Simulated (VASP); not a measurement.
Write the native input for VASP 6.6.1 that does the following.

```yaml
Task: single point
Functional: PBE
Potentials_or_basis: VASP PAW PBE potentials, release 64 (Ba_sv)
Cutoff: 520 eV
k_mesh: 6 × 6 × 2
Occupations: gaussian, width 0.1 eV
Spin: no spin polarisation
Dipole_correction: no
Further_INCAR_settings: ALGO = Normal; EDIFF = 1e-06; NBANDS = 28
```

The structure of Ba lies in POSCAR:

```
Ba
1.0
    6.6248494773      0.0000000000      0.0000000000
   -3.3124247386      5.7372879436      0.0000000000
    0.0000000000      0.0000000000      6.7466445568
Ba
4
Direct
    0.0000000000      0.0000000000      0.2500000000
    0.0000000000      0.0000000000      0.7500000000
    0.3333333333      0.6666666667      0.7500000000
    0.6666666667      0.3333333333      0.2500000000
```

This isn't the form of Ba at room conditions, which is bcc.

These files were run (other wordings do the same):

INCAR

```
ALGO = Normal
EDIFF = 1E-6
ENCUT = 520
GGA = PE
ISIF = 2
ISMEAR = 0
LASPH = True
LCHARG = False
LREAL = False
LWAVE = False
NBANDS = 28
NELM = 100
PREC = Accurate
SIGMA = 0.1
```

KPOINTS

```
k-points
0
Gamma
  6 6 2
```

Potentials or basis: VASP PAW PBE potentials, release 64 (Ba_sv).

Command:

```bash
$ cat potpaw_PBE.64/Ba_sv/POTCAR > POTCAR
$ mpirun -np 1 vasp_std > vasp.out
```

Results of the run:

```yaml
Pressure: 0.2 GPa
Band_gap_on_the_k_mesh: zero (bands 20 and 21 overlap by 0.82 eV)
```

Caveat: the k points lie up to 0.47 Å⁻¹ apart, too coarse for converged energies and pressures of a metal; spin-orbit coupling is left out, which moves the levels of the heavy elements.

Wall time 2.7 min on 1 thread of Intel Xeon 8259CL, with other jobs on the host, peak memory 0.37 GiB.
